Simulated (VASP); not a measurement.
A run of VASP 6.6.1 is set up as follows.

The input INCAR:

```
SYSTEM = Al3CoRu2
  PREC = Accurate
  ENCUT = 520
  EDIFF = 1E-6
  ISMEAR = -1
  SIGMA = 0.15
  LREAL = .FALSE.
  LASPH = .TRUE.
  NELM = 100
  ALGO = Fast
  ISIF = 2
  LWAVE = .FALSE.
  LCHARG = .FALSE.
  GGA = PE
  NBANDS = 32
```

File KPOINTS:

```
regular mesh
0
G
  12 12 8
  0 0 0
```

POSCAR

```
Al3CoRu2
1.0
    4.1884348983      0.0000000000      0.0000000000
   -2.0942174492      3.6272910241      0.0000000000
    0.0000000000      0.0000000000      5.1323445803
Al Co Ru
3 1 2
Direct
    0.6666666667      0.3333333333      0.8360596463
    0.3333333333      0.6666666667      0.1639403537
    0.0000000000      0.0000000000      0.5000000000
    0.0000000000      0.0000000000      0.0000000000
    0.6666666667      0.3333333333      0.3282248985
    0.3333333333      0.6666666667      0.6717751015
```

Potentials or basis: VASP PAW PBE potentials, release 64 (Al, Co, Ru_pv).

Launch:

```console
$ cat potpaw_PBE.64/Al/POTCAR potpaw_PBE.64/Co/POTCAR potpaw_PBE.64/Ru_pv/POTCAR > POTCAR
$ mpirun -np 1 vasp_std > vasp.out
```

(1) Predict the band gap on the k mesh.

(2) What does it give for the pressure?

Results:

(1) zero (bands 23 and 24 overlap by 1.71 eV).

(2) -0.1 GPa.

Caveat: the run has no spin polarisation.

Timing: a run of the PBE single point behind this (6 atoms in its input) took 2.9 min (wall time) on one MPI rank of AMD EPYC 9R45 (Zen 5). The host was shared with other jobs, which can slow a run.
